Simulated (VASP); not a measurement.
# Mo (R-3m) in VASP: a series of runs, part 2 of 2

VASP 6.6.1. The steps go on from the part before.

### 3 Relaxation of cell and atoms, PBEsol

This run uses another cell than the first one, of 15.66 Å³/atom.

The input, INCAR:

```
  PREC = Accurate
  ENCUT = 600
  EDIFF = 1E-6
  ISMEAR = 0
  SIGMA = 0.1
  LREAL = False
  LASPH = True
  NELM = 60
  ALGO = Fast
  ISIF = 3
  LWAVE = False
  LCHARG = False
  GGA = PS
  IBRION = 2
  NSW = 100
  EDIFFG = -0.01
```

The input, KPOINTS:

```
regular mesh
0
Gamma
  18 18 18
```

The input, POSCAR:

```
Mo
1.0
    1.4844462124      0.8570454203      2.0517022410
   -1.4844462124      0.8570454203      2.0517022410
    0.0000000000     -1.7140908406      2.0517022410
Mo
1
Direct
    0.5000000000      0.5000000000      0.5000000000
```

Potentials or basis: VASP PAW PBE potentials, release 64 (Mo_sv).

Run with:

```
$ cat potpaw_PBE.64/Mo_sv/POTCAR > POTCAR
$ mpirun -np 1 vasp_std > vasp.out
```

OUTCAR:

```text
PREC = Accurate
   ENCUT = 600
   EDIFF = 1E-6
   ISMEAR = 0
   LREAL = False
   LASPH = True
   NELM = 60
   ISIF = 3
   GGA = PS
   IBRION = 2
   NSW = 100
   EDIFFG = -0.01

 ion  position               nearest neighbor table
   1  0.500  0.500  0.500-

  LATTYP: Found a trigonal (rhomboedric) cell.
 ALAT       =     2.6734976147
 COS(alpha) =     0.3834059556

  Lattice vectors:

 A1 = (   1.4844462124,   0.8570454203,   2.0517022410)
 A2 = (  -1.4844462124,   0.8570454203,   2.0517022410)
 A3 = (   0.0000000000,  -1.7140908406,   2.0517022410)

Analysis of symmetry for initial positions (statically):
=====================================================================
 Subroutine PRICEL returns:
 Original cell was already a primitive cell.

 Routine SETGRP: Setting up the symmetry group for a
 trigonal (rhombohedral) supercell.

 Subroutine GETGRP returns: Found 12 space group operations
 (whereof 12 operations were pure point group operations)
 out of a pool of 12 trial point group operations.

The static configuration has the point symmetry D_3d.

Analysis of symmetry for dynamics (positions and initial velocities):
=====================================================================
 Subroutine PRICEL returns:
 Original cell was already a primitive cell.

 Routine SETGRP: Setting up the symmetry group for a
 trigonal (rhombohedral) supercell.

 Subroutine GETGRP returns: Found 12 space group operations
 (whereof 12 operations were pure point group operations)
 out of a pool of 12 trial point group operations.

The dynamic configuration has the point symmetry D_3d.

 Subroutine INISYM returns: Found 12 space group operations
 (whereof 12 operations are pure point group operations),
 and found     1 'primitive' translations

----------------------------------------------------------------------------------------

                                     Primitive cell

  volume of cell :      15.6615

  direct lattice vectors                    reciprocal lattice vectors
     1.484446212  0.857045420  2.051702241     0.336825946  0.194466551  0.162466720
    -1.484446212  0.857045420  2.051702241    -0.336825946  0.194466551  0.162466720
     0.000000000 -1.714090841  2.051702241     0.000000000 -0.388933101  0.162466720

  length of vectors
     2.673497615  2.673497615  2.673497615     0.421502541  0.421502541  0.421502541

  position of ions in fractional coordinates (direct lattice)
     0.500000000  0.500000000  0.500000000

  ion indices of the primitive-cell ions
   primitive index   ion index
                 1           1

----------------------------------------------------------------------------------------

 KPOINTS: regular mesh

Automatic generation of k-mesh.
 Grid dimensions read from file:
 generate k-points for:   18   18   18

 Generating k-lattice:

  Cartesian coordinates                     Fractional coordinates (reciprocal lattice)
     0.018712553  0.010803697  0.009025929     0.055555556 -0.000000000  0.000000000
    -0.018712553  0.010803697  0.009025929    -0.000000000  0.055555556  0.000000000
     0.000000000 -0.021607395  0.009025929     0.000000000  0.000000000  0.055555556

  Length of vectors
     0.023416808  0.023416808  0.023416808
[... 60 lines left out ...]
   ISIF   =      3    stress and relaxation
   ISYM   =      2    0-nonsym 1-usesym 2-fastsym
   POTIM  = 0.5000    time-step for ionic-motion
   TEBEG  =    0.0;   TEEND  =   0.0 temperature during run
   PSTRESS=    0.0 pullay stress
   NELECT =      14.0000    total number of electrons
   NUPDOWN=      -1.0000    fix difference up-down
   EMIN   =  10.00;   EMAX   =-10.00  energy-range for DOS
   EFERMI =   0.00;   METHOD = LEGACY
   ISMEAR =     0;   SIGMA  =   0.10  broadening in eV -4-tet -1-fermi 0-gaus
   EFERMI_NEDOS =   21; number of points for ismear=-14 and -15
   IALGO  =     68    algorithm
   IMIX   =      4    mixing-type and parameters
     AMIX     =   0.40;   BMIX     =  1.00
     AMIX_MAG =   1.60;   BMIX_MAG =  1.00
  volume/ion in A,a.u.               =      15.66       105.69
  Fermi-wavevector in a.u.,A,eV,Ry     =   1.577029  2.980152 33.837947  2.487019
  Thomas-Fermi vector in A             =   2.677772
   LORBIT       =      0    0 simple, 1 ext, 2 COOP (PROOUT), +10 PAW based schemes
   GGA     = PS    functional components
   LHFCALC =     F    Hartree Fock is set to
   AEXX    =    0.0000 exact exchange contribution
   IVDW    =     0    specifies the selected vdW correction
   LEPSILON=     F    determine dielectric tensor
   LRPA    =     F    only Hartree local field effects (RPA)
 conjugate gradient relaxation of ions
 non-spin polarized calculation
 RMM-DIIS sequential band-by-band and
 Gauss-broadening in eV      SIGMA  =   0.10
  energy-cutoff  :      600.00
  volume of cell :       15.66
 maximum number of plane-waves:       533
 NGX is ok and might be reduce to    24

--------------------------------------- Ionic step        1  -------------------------------------------

 number of electron      14.0000000 magnetization

 Free energy of the ion-electron system (eV)
  ---------------------------------------------------
  ext. energy  EPLUGINS =         0.00000000
  ---------------------------------------------------
  free energy    TOTEN  =       -11.39957955 eV

  energy without entropy =      -11.39538696  energy(sigma->0) =      -11.39748326

------------------------ aborting loop because EDIFF is reached ----------------------------------------

  FORCE on cell =-STRESS in cart. coord.  units (eV):
  Direction    XX          YY          ZZ          XY          YZ          ZX
  --------------------------------------------------------------------------------------
  -------------------------------------------------------------------------------------
  Total        0.1337745      0.1337745      0.1198604      0.0000000      0.0000000     -0.0000000
  in kB       13.6851691     13.6851691     12.2617441      0.0000000      0.0000000     -0.0000000
  external PRESSURE =      13.2106941 kB  Pullay stress =       0.0000000 kB
[... 86 lines left out ...]
  FREE ENERGIE OF THE ION-ELECTRON SYSTEM (eV)
  ---------------------------------------------------
  free  energy   TOTEN  =       -11.3999469880 eV

  energy  without entropy=      -11.3957388409  energy(sigma->0) =      -11.39784291

[... ionic steps 4 to 7 ...]

--------------------------------------- Ionic step        8  -------------------------------------------

 number of electron      14.0000000 magnetization

------------------------ aborting loop because EDIFF is reached ----------------------------------------
[... 65 lines left out ...]
--------------------------------------- Ionic step       10  -------------------------------------------

 number of electron      14.0000000 magnetization

 Free energy of the ion-electron system (eV)
  ---------------------------------------------------
  ext. energy  EPLUGINS =         0.00000000
  ---------------------------------------------------
  free energy    TOTEN  =       -11.39995265 eV

  energy without entropy =      -11.39573990  energy(sigma->0) =      -11.39784628

 E-fermi :  12.1840     XC(G=0): -13.4574

 val. band max:       12.1818907439   @ k =  -0.2222   0.1111   0.1111
 cond. band min:      12.1852366732   @ k =  -0.4444   0.3889   0.2778
 fundamental gap:      0.0033459293
 Fermi energy:        12.1839960155

 k-point     1 :       0.0000    0.0000    0.0000
  band No.  band energies     occupation
      1     -48.7796      2.00000
      2     -22.1484      2.00000
      3     -22.1484      2.00000
      4     -21.8388      2.00000
      5       5.1338      2.00000
      6       9.9726      2.00000
      7       9.9726      2.00000
      8      13.0711      0.00000
      9      14.2951      0.00000
     10      14.2951      0.00000
     11      25.0640      0.00000
[... 309 lines left out ...]
 k-point    24 :      -0.2222    0.0556    0.0000
  band No.  band energies     occupation
      1     -48.6752      2.00000
      2     -22.7439      2.00000
      3     -22.2007      2.00000
      4     -21.9774      2.00000
      5       6.8944      2.00000
      6      10.0246      2.00000
      7      10.2982      2.00000
      8      13.1411      0.00000
      9      13.9366      0.00000
     10      14.6363      0.00000
     11      25.9968      0.00000

 [... further k-points ...]

------------------------ aborting loop because EDIFF is reached ----------------------------------------

  FORCE on cell =-STRESS in cart. coord.  units (eV):
  Direction    XX          YY          ZZ          XY          YZ          ZX
  --------------------------------------------------------------------------------------
  -------------------------------------------------------------------------------------
  Total        0.0092700      0.0092700     -0.0030452      0.0000000      0.0000000      0.0000000
  in kB        0.9434082      0.9434082     -0.3099107      0.0000000      0.0000000      0.0000000
  external PRESSURE =       0.5256353 kB  Pullay stress =       0.0000000 kB
[... 16 lines left out ...]
  FREE ENERGIE OF THE ION-ELECTRON SYSTEM (eV)
  ---------------------------------------------------
  free  energy   TOTEN  =       -11.3999526486 eV

  energy  without entropy=      -11.3957399031  energy(sigma->0) =      -11.39784628

 reached required accuracy - stopping structural energy minimisation
```

OSZICAR:

```text
N       E                     dE             d eps       ncg     rms          rms(c)
DAV:   1     0.121746188110E+03    0.12175E+03   -0.10279E+04 12835   0.148E+03
DAV:   2    -0.101887566138E+02   -0.13193E+03   -0.12824E+03 13981   0.390E+02
DAV:   3    -0.120712421434E+02   -0.18825E+01   -0.18622E+01 14556   0.475E+01
DAV:   4    -0.120775509264E+02   -0.63088E-02   -0.63067E-02 13699   0.300E+00
[... 64 lines left out ...]
RMM:   4    -0.113999529904E+02    0.31309E-06   -0.16493E-06  7440   0.167E-02
   9 F= -.11399953E+02 E0= -.11397846E+02  d E =-.829627E-05
       N       E                     dE             d eps       ncg     rms          rms(c)
DAV:   1    -0.113999545604E+02   -0.12569E-05   -0.74415E-05 13120   0.112E-01    0.121E-02
RMM:   2    -0.113999529584E+02    0.16020E-05   -0.21387E-06  8344   0.177E-02    0.349E-03
RMM:   3    -0.113999526486E+02    0.30983E-06   -0.66533E-07  6518   0.955E-03
  10 F= -.11399953E+02 E0= -.11397846E+02  d E =-.795444E-05
```

Wall time 14 min (1 thread of Oxide Virtual Turin-like, shared host); peak memory 0.22 GiB.

Results:

```
Free energy                           : -11.4000 eV
Relaxed volume                        : 15.74 Å³/atom
Relaxed cell                          : a = 2.678 Å, b = 2.678 Å, c = 2.678 Å, α = 67.49°, β = 67.49°, γ = 67.49°
Space group after relaxing (to 0.1 Å) : R-3m (No. 166)
Energy gained by relaxing             : 0.4 meV/atom
Ionic steps                           : 10
Pressure after relaxing               : 0.1 GPa
Band gap on the k mesh                : zero (bands 7 and 8 overlap by 4.07 eV)
```

Stress tensor (GPa, compression positive):
```
 0.09  0.00  0.00
 0.00  0.09  0.00
 0.00  0.00 -0.03
```

Step by step:
| step | energy change (eV) | largest force (eV/Å) | pressure (GPa) | volume (Å³) |
| --- | --- | --- | --- | --- |
| 1 | 0.0000 | 0.0000 | 1.32 | 15.66 |
| 2 | 0.0018 | 0.0000 | -3.33 | 15.96 |
| 3 | -0.0004 | 0.0000 | 0.27 | 15.75 |
| 4 | -0.0004 | 0.0000 | -0.08 | 15.76 |
| 5 | -0.0004 | 0.0000 | -0.23 | 15.76 |
| 6 | -0.0004 | 0.0000 | -0.10 | 15.75 |
| 7 | -0.0004 | 0.0000 | -0.07 | 15.75 |
| 8 | -0.0004 | 0.0000 | 0.24 | 15.74 |
| 9 | -0.0004 | 0.0000 | 0.16 | 15.74 |
| 10 | -0.0004 | 0.0000 | 0.05 | 15.74 |

Final structure:
```
Mo
1.0
     1.48738    0.85874    2.05426
    -1.48738    0.85874    2.05426
     0.00000   -1.71748    2.05426
Mo
1
Direct
  0.50000 0.50000 0.50000
```

Levels at points of the mesh, in eV from the Fermi level:
```tsv
k point	band 3	band 4	band 5	band 6	band 7	band 8	band 9	band 10	band 11
(0.00, 0.00, 0.00)	-34.33	-34.02	-7.05	-2.21	-2.21	0.89	2.11	2.11	12.88
(0.50, 0.00, 0.00)	-34.37	-34.22	-4.88	-2.39	0.56	0.84	2.72	3.95	10.69
(0.50, 0.50, 0.00)	-35.00	-34.44	-5.41	-4.61	3.24	3.98	4.03	5.19	10.71
(0.50, 0.50, 0.50)	-34.73	-34.73	-5.16	-1.92	-1.92	3.29	4.67	4.67	11.50
```

Caveat: the PAW data sets were made with another functional, which shifts forces and pressure a little.
